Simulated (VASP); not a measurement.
# HgTe (P3_121) in VASP: notebook

The runs below take HgTe through single point, relaxation of cell and atoms, with PBE.

Everything below comes from runs of VASP 6.6.1. Logs are shortened: lines on timing, memory, paths and dates and some standing lists are left out, and cuts for length are marked.

### Step 1. The cell of the first run

The structure is trigonal, space group P3_121 (No. 152). The conventional cell has a = 4.726 Å, b = 4.726 Å, c = 10.416 Å, α = 90.00°, β = 90.00°, γ = 120.00°. Within 3.6 Å of Hg (site symmetry 2) lie 4 Te at 2.74 to 3.36 Å. Te (site symmetry 2) has 4 Hg at 2.74 to 3.36 Å within 3.6 Å.

### Step 2. Single point, PBE

Input file INCAR:

```
SYSTEM = HgTe
PREC = Accurate
ENCUT = 520
EDIFF = 1E-7
ISMEAR = 0
SIGMA = 0.02
LREAL = .FALSE.
LASPH = .TRUE.
NELM = 60
ALGO = Normal
ISIF = 2
LWAVE = .FALSE.
LCHARG = .FALSE.
GGA = PE
NBANDS = 36
```

Input file KPOINTS:

```
regular mesh
0
G
  6 6 4
  0 0 0
```

Input file POSCAR:

```
HgTe
1.0
    4.7257519284      0.0000000000      0.0000000000
   -2.3628759642      4.0926212220      0.0000000000
    0.0000000000      0.0000000000     10.4156076548
Hg Te
3 3
Direct
    0.3186779509      0.3186779509      0.0000000000
    0.0000000000      0.6813220491      0.6666666667
    0.6813220491      0.0000000000      0.3333333333
    0.4866017035      0.4866017035      0.5000000000
    0.0000000000      0.5133982965      0.1666666667
    0.5133982965      0.0000000000      0.8333333333
```

Potentials or basis: VASP PAW PBE potentials, release 64 (Hg, Te).

On the command line:

```console
cat potpaw_PBE.64/Hg/POTCAR potpaw_PBE.64/Te/POTCAR > POTCAR
mpirun -np 1 vasp_std > vasp.out
```

OUTCAR:

```text
SYSTEM = HgTe
   PREC = Accurate
   ENCUT = 520
   EDIFF = 1E-7
   ISMEAR = 0
   LREAL = .FALSE.
   LASPH = .TRUE.
   NELM = 60
   ISIF = 2
   GGA = PE

 ion  position               nearest neighbor table
   1  0.319  0.319  0.000-   5 2.74   6 2.74   5 3.36   6 3.36   6 3.75   5 3.75
   2  0.000  0.681  0.667-   6 2.74   4 2.74   6 3.36   4 3.36   6 3.75   4 3.75
   3  0.681  0.000  0.333-   5 2.74   4 2.74   5 3.36   4 3.36   5 3.75   4 3.75
   4  0.487  0.487  0.500-   2 2.74   3 2.74   2 3.36   3 3.36   3 3.75   2 3.75
   5  0.000  0.513  0.167-   3 2.74   1 2.74   3 3.36   1 3.36   3 3.75   1 3.75
   6  0.513  0.000  0.833-   2 2.74   1 2.74   2 3.36   1 3.36   2 3.75   1 3.75

  LATTYP: Found a hexagonal cell.
 ALAT       =     4.7257519284
 C/A-ratio  =     2.2040106659

  Lattice vectors:

 A1 = (   4.7257519284,   0.0000000000,   0.0000000000)
 A2 = (  -2.3628759642,   4.0926212220,   0.0000000000)
 A3 = (   0.0000000000,   0.0000000000,  10.4156076548)

Analysis of symmetry for initial positions (statically):
=====================================================================
 Subroutine PRICEL returns:
 Original cell was already a primitive cell.

 Routine SETGRP: Setting up the symmetry group for a
 hexagonal supercell.

 Subroutine GETGRP returns: Found  6 space group operations
 (whereof  2 operations were pure point group operations)
 out of a pool of 24 trial point group operations.

The static configuration has the point symmetry C_2 .
 The point group associated with its full space group is D_3 .

Analysis of symmetry for dynamics (positions and initial velocities):
=====================================================================
 Subroutine PRICEL returns:
 Original cell was already a primitive cell.

 Routine SETGRP: Setting up the symmetry group for a
 hexagonal supercell.

 Subroutine GETGRP returns: Found  6 space group operations
 (whereof  2 operations were pure point group operations)
 out of a pool of 24 trial point group operations.

The dynamic configuration has the point symmetry C_2 .
 The point group associated with its full space group is D_3 .

 Subroutine INISYM returns: Found  6 space group operations
 (whereof  2 operations are pure point group operations),
 and found     1 'primitive' translations

----------------------------------------------------------------------------------------

                                     Primitive cell

  volume of cell :     201.4453

  direct lattice vectors                    reciprocal lattice vectors
     4.725751928  0.000000000  0.000000000     0.211606537  0.122171091  0.000000000
    -2.362875964  4.092621222  0.000000000     0.000000000  0.244342182  0.000000000
     0.000000000  0.000000000 10.415607655     0.000000000  0.000000000  0.096009761

  length of vectors
     4.725751928  4.725751928 10.415607655     0.244342182  0.244342182  0.096009761

  position of ions in fractional coordinates (direct lattice)
     0.318677951  0.318677951  0.000000000
     0.000000000  0.681322049  0.666666667
     0.681322049  0.000000000  0.333333333
     0.486601703  0.486601703  0.500000000
     0.000000000  0.513398297  0.166666667
     0.513398297  0.000000000  0.833333333

  ion indices of the primitive-cell ions
   primitive index   ion index
                 1           1
                 2           2
                 3           3
                 4           4
                 5           5
                 6           6

----------------------------------------------------------------------------------------

 KPOINTS: regular mesh

Automatic generation of k-mesh.
 Grid dimensions read from file:
 generate k-points for:    6    6    4

 Generating k-lattice:

  Cartesian coordinates                     Fractional coordinates (reciprocal lattice)
     0.035267756  0.020361849  0.000000000     0.166666667  0.000000000  0.000000000
     0.000000000  0.040723697  0.000000000     0.000000000  0.166666667  0.000000000
     0.000000000  0.000000000  0.024002440     0.000000000  0.000000000  0.250000000

  Length of vectors
     0.040723697  0.040723697  0.024002440

  Shift w.r.t. Gamma in fractional coordinates (k-lattice)
     0.000000000  0.000000000  0.000000000

 Subroutine IBZKPT returns following result:
 ===========================================

 Found     24 irreducible k-points:

 Following reciprocal coordinates:
            Coordinates               Weight
  0.000000  0.000000  0.000000      1.000000
  0.166667  0.000000  0.000000      6.000000
  0.333333  0.000000  0.000000      6.000000
  0.500000  0.000000  0.000000      3.000000
  0.166667  0.166667  0.000000      6.000000
  0.333333  0.166667  0.000000     12.000000
[... 16 lines left out ...]
  0.333333  0.166667  0.500000     12.000000
  0.333333  0.333333  0.500000      2.000000
   k-points           NKPTS =     24   k-points in BZ     NKDIM =     24   number of bands    NBANDS=     36
   number of dos      NEDOS =    301   number of ions     NIONS =      6
   total plane-waves  NPLWV = 103680
   dimension x,y,z NGX =    36 NGY =   36 NGZ =   80
   dimension x,y,z NGXF=    72 NGYF=   72 NGZF=  160
   ions per type =               3   3
   NGX,Y,Z   is equivalent  to a cutoff of  12.66, 12.66, 12.77 a.u.
   NGXF,Y,Z  is equivalent  to a cutoff of  25.33, 25.33, 25.54 a.u.
 SYSTEM =  HgTe
   PREC   = accura    normal or accurate (medium, high low for compatibility)
   ISTART =      0    job   : 0-new  1-cont  2-samecut
   ICHARG =      2    charge: 1-file 2-atom 10-const
   ISPIN  =      1    spin polarized calculation?
   LNONCOLLINEAR =      F non collinear calculations
   LSORBIT =      F    spin-orbit coupling
   LASPH  =      T    aspherical Exc in radial PAW
   ENCUT  =  520.0 eV  38.22 Ry    6.18 a.u.   8.79  8.79 19.37*2*pi/ulx,y,z
   NELM   =     60;   NELMIN=  2; NELMDL= -5     # of ELM steps
   EDIFF  = 0.1E-06   stopping-criterion for ELM
   LREAL  =      F    real-space projection
   EDIFFG = 0.1E-05   stopping-criterion for IOM
   NSW    =      0    number of steps for IOM
   IBRION =     -1    ionic relax: 0-MD 1-quasi-New 2-CG
   NFREE  =      0    steps in history (QN), initial steepest desc. (CG)
   ISIF   =      2    stress and relaxation
   ISYM   =      2    0-nonsym 1-usesym 2-fastsym
   POTIM  = 0.5000    time-step for ionic-motion
   TEBEG  =    0.0;   TEEND  =   0.0 temperature during run
   PSTRESS=    0.0 pullay stress
   NELECT =      54.0000    total number of electrons
   NUPDOWN=      -1.0000    fix difference up-down
   EMIN   =  10.00;   EMAX   =-10.00  energy-range for DOS
   EFERMI =   0.00;   METHOD = LEGACY
   ISMEAR =     0;   SIGMA  =   0.02  broadening in eV -4-tet -1-fermi 0-gaus
   EFERMI_NEDOS =   21; number of points for ismear=-14 and -15
   IALGO  =     38    algorithm
   IMIX   =      4    mixing-type and parameters
     AMIX     =   0.40;   BMIX     =  1.00
     AMIX_MAG =   1.60;   BMIX_MAG =  1.00
  volume/ion in A,a.u.               =      33.57       226.57
  Fermi-wavevector in a.u.,A,eV,Ry     =   1.055570  1.994738 15.159994  1.114228
  Thomas-Fermi vector in A             =   2.190773
   LORBIT       =      0    0 simple, 1 ext, 2 COOP (PROOUT), +10 PAW based schemes
   GGA     = PE    functional components
   LHFCALC =     F    Hartree Fock is set to
   AEXX    =    0.0000 exact exchange contribution
   IVDW    =     0    specifies the selected vdW correction
   LEPSILON=     F    determine dielectric tensor
   LRPA    =     F    only Hartree local field effects (RPA)
 non-spin polarized calculation
 Gauss-broadening in eV      SIGMA  =   0.02
  energy-cutoff  :      520.00
  volume of cell :      201.45
 maximum number of plane-waves:      5456
 NGX is ok and might be reduce to    36
   NGX = 17   NGY = 17   NGZ = 39

 number of electron      54.0000005 magnetization

 Free energy of the ion-electron system (eV)
  ---------------------------------------------------
  ext. energy  EPLUGINS =         0.00000000
  ---------------------------------------------------
  free energy    TOTEN  =       -10.59712463 eV

  energy without entropy =      -10.59712463  energy(sigma->0) =      -10.59712463

 E-fermi :   3.0835     XC(G=0):  -8.9654

 val. band max:        2.9553202055   @ k =   0.0000   0.0000   0.5000
 cond. band min:       3.5364687914   @ k =   0.0000   0.0000   0.0000
 fundamental gap:      0.5811485859
 Fermi energy:         3.0834652140

 k-point     1 :       0.0000    0.0000    0.0000
  band No.  band energies     occupation
      1      -8.7383      2.00000
      2      -7.9285      2.00000
      3      -7.9285      2.00000
      4      -4.1957      2.00000
      5      -4.1957      2.00000
      6      -3.9259      2.00000
[... 28 lines left out ...]
     35       7.4812      0.00000
     36       8.2514      0.00000

 k-point     2 :       0.1667    0.0000    0.0000
  band No.  band energies     occupation
      1      -8.6204      2.00000
      2      -7.9151      2.00000
      3      -7.8825      2.00000
      4      -4.2163      2.00000
      5      -4.2044      2.00000
      6      -3.9089      2.00000
[... 28 lines left out ...]
     35       7.6928      0.00000
     36       8.1985      0.00000

 k-point     3 :       0.3333    0.0000    0.0000
  band No.  band energies     occupation
      1      -8.3408      2.00000
      2      -7.9132      2.00000
      3      -7.7873      2.00000
      4      -4.2066      2.00000
      5      -4.1754      2.00000
      6      -3.9116      2.00000
[... 28 lines left out ...]
     35       8.4692      0.00000
     36       8.8629      0.00000
[... 742 lines left out ...]
 k-point    23 :       0.3333    0.1667    0.5000
  band No.  band energies     occupation
      1      -8.1095      2.00000
      2      -8.0178      2.00000
      3      -7.7122      2.00000
      4      -4.4277      2.00000
      5      -3.8777      2.00000
      6      -3.8278      2.00000
[... 28 lines left out ...]
     35       8.4682      0.00000
     36       9.0686      0.00000

 k-point    24 :       0.3333    0.3333    0.5000
  band No.  band energies     occupation
      1      -7.9915      2.00000
      2      -7.9915      2.00000
      3      -7.7572      2.00000
      4      -4.4198      2.00000
      5      -3.8210      2.00000
      6      -3.8210      2.00000
[... 28 lines left out ...]
     35       8.7998      0.00000
     36       8.7998      0.00000

------------------------ aborting loop because EDIFF is reached ----------------------------------------

  FORCE on cell =-STRESS in cart. coord.  units (eV):
  Direction    XX          YY          ZZ          XY          YZ          ZX
  --------------------------------------------------------------------------------------
  -------------------------------------------------------------------------------------
  Total        0.1668543      0.1668543      0.1226995     -0.0000000      0.0000000      0.0000000
  in kB        1.3270612      1.3270612      0.9758797     -0.0000000      0.0000000      0.0000000
  external PRESSURE =       1.2100007 kB  Pullay stress =       0.0000000 kB

 VOLUME and BASIS-vectors are now :
 -----------------------------------------------------------------------------
  energy-cutoff  :      520.00
  volume of cell :      201.45
      direct lattice vectors                 reciprocal lattice vectors
     4.725751928  0.000000000  0.000000000     0.211606537  0.122171091  0.000000000
    -2.362875964  4.092621222  0.000000000     0.000000000  0.244342182  0.000000000
     0.000000000  0.000000000 10.415607655     0.000000000  0.000000000  0.096009761

 POSITION                                       TOTAL-FORCE (eV/Angst)
 -----------------------------------------------------------------------------------
      0.75300      1.30423      0.00000         0.001292      0.002238      0.000000
     -1.60988      2.78839      6.94374         0.001292     -0.002238     -0.000000
      3.21976      0.00000      3.47187        -0.002584     -0.000000      0.000000
      1.14978      1.99148      5.20780        -0.014064     -0.024360      0.000000
     -1.21310      2.10114      1.73593        -0.014064      0.024360      0.000000
      2.42619      0.00000      8.67967         0.028128     -0.000000      0.000000
 -----------------------------------------------------------------------------------
    total drift:                                0.000001      0.000002      0.000000

  FREE ENERGIE OF THE ION-ELECTRON SYSTEM (eV)
  ---------------------------------------------------
  free  energy   TOTEN  =       -10.5971246257 eV

  energy  without entropy=      -10.5971246257  energy(sigma->0) =      -10.59712463
```

It took 2.5 min on 1 thread of Intel Xeon Platinum 8259CL at 2.50GHz (Skylake/Cascade Lake), shared host; peak memory 0.39 GiB.

Results:

| Quantity | Value |
| --- | --- |
| Free energy | -10.5971 eV |
| Pressure | 0.1 GPa |
| Largest force | 0.028 eV/Å |
| Band gap on the k mesh | 0.58 eV, indirect (least direct gap 0.72 eV) |

Forces in eV/Å, atoms in the order of the input:
```
Hg   0.001  0.002  0.000
Hg   0.001 -0.002  0.000
Hg  -0.003  0.000  0.000
Te  -0.014 -0.024  0.000
Te  -0.014  0.024  0.000
Te   0.028  0.000  0.000
```

Caveat: spin-orbit coupling is left out, which moves the levels of the heavy elements. A k mesh can miss the band edges.

### Step 3. Relaxation of cell and atoms, PBE

This run uses another cell than the first one, of 32.61 Å³/atom, 0.971 times its volume.

Input file INCAR:

```
PREC     = Accurate       # precision mode
ENCUT    = 600            # plane-wave cutoff, eV
EDIFF    = 1E-7           # SCF threshold, eV
ISMEAR   = 0              # smearing method
SIGMA    = 0.02           # smearing width, eV
LREAL    = F              # projectors in reciprocal space
LASPH    = T              # aspherical terms in the spheres
NELM     = 80             # most SCF steps
ALGO     = Normal         # electronic algorithm
ISIF     = 3              # what is computed and relaxed
LWAVE    = F              # write WAVECAR
LCHARG   = F              # write CHGCAR
GGA      = PE             # functional
IBRION   = 2              # ionic algorithm
NSW      = 100            # ionic steps
EDIFFG   = -0.01          # ionic threshold
```

Input file KPOINTS:

```
Automatic mesh
0
Gamma
  6 6 4
```

Input file POSCAR:

```
HgTe
1.0
    4.6554375016      0.0000000000      0.0000000000
   -2.3277187508      4.0317271421      0.0000000000
    0.0000000000      0.0000000000     10.4231886400
Hg Te
3 3
Direct
    0.3161415300      0.3161415300      0.0000000000
    0.0000000000      0.6838584700      0.6666666700
    0.6838584700      0.0000000000      0.3333333300
    0.4855709500      0.4855709500      0.5000000000
    0.0000000000      0.5144290500      0.1666666700
    0.5144290500      0.0000000000      0.8333333300
```

Potentials or basis: VASP PAW PBE potentials, release 64 (Hg, Te).

On the command line:

```console
cat potpaw_PBE.64/Hg/POTCAR potpaw_PBE.64/Te/POTCAR > POTCAR
mpirun -np 1 vasp_std > vasp.out
```

It took 21 min on 1 thread of Intel Xeon Platinum 8259CL at 2.50GHz (Skylake/Cascade Lake), shared host; peak memory 0.49 GiB.

The run converged. Its results:

```
Free energy                            : -10.5969 eV
Relaxed volume                         : 33.67 Å³/atom
Relaxed cell                           : a = 4.736 Å, b = 4.736 Å, c = 10.400 Å, α = 90.00°, β = 90.00°, γ = 120.00°
Space group after relaxing (to 0.05 Å) : P3_121 (No. 152)
Energy gained by relaxing              : 4.0 meV/atom
Ionic steps                            : 11
Pressure after relaxing                : 0.0 GPa
Largest force after relaxing           : 0.005 eV/Å
Band gap on the k mesh                 : 0.59 eV, indirect (least direct gap 0.72 eV)
```

Forces on the atoms (eV/Å):
```
Hg   0.002  0.004  0.000
Hg   0.002 -0.004  0.000
Hg  -0.005  0.000  0.000
Te   0.001  0.002  0.000
Te   0.001 -0.002  0.000
Te  -0.002  0.000  0.000
```

The path:
```csv
step,energy change (eV),largest force (eV/Å),pressure (GPa),volume (Å³)
1,0.0000,0.1787,1.20,195.64
2,-0.0192,0.0825,-0.35,202.65
3,-0.0212,0.0231,0.01,200.94
4,-0.0212,0.0269,-0.01,201.04
5,-0.0220,0.0256,-0.01,201.19
6,-0.0236,0.0215,-0.01,201.65
7,-0.0231,0.0132,-0.01,202.52
8,-0.0240,0.0179,-0.01,202.01
9,-0.0240,0.0064,0.04,201.88
10,-0.0240,0.0064,0.04,201.87
11,-0.0241,0.0047,0.03,202.03
```

Final structure:
```yaml
crystal:
  lattice:
    - [4.73607, 0.00000, 0.00000]
    - [-2.36803, 4.10155, 0.00000]
    - [0.00000, 0.00000, 10.40034]
  atoms:
    - { symbol: Hg, position: [0.31786, 0.31786, 0.00000] }
    - { symbol: Hg, position: [0.00000, 0.68214, 0.66667] }
    - { symbol: Hg, position: [0.68214, 0.00000, 0.33333] }
    - { symbol: Te, position: [0.48617, 0.48617, 0.50000] }
    - { symbol: Te, position: [0.00000, 0.51383, 0.16667] }
    - { symbol: Te, position: [0.51383, 0.00000, 0.83333] }
```

Levels at points of the mesh, in eV from the valence-band top:
```csv
k point,band 25,band 26,band 27,band 28,band 29,band 30
"(0.00, 0.00, 0.00)",-0.19,-0.19,-0.13,0.59,2.10,2.10
"(0.50, 0.00, 0.00)",-1.24,-1.01,-0.81,0.87,1.58,1.80
"(0.00, 0.00, 0.50)",-0.29,-0.29,0.00,1.40,1.40,2.17
"(0.50, 0.00, 0.50)",-1.84,-1.00,-0.70,1.03,1.61,2.46
```

Caveat: spin-orbit coupling is left out, which moves the levels of the heavy elements. A k mesh can miss the band edges.
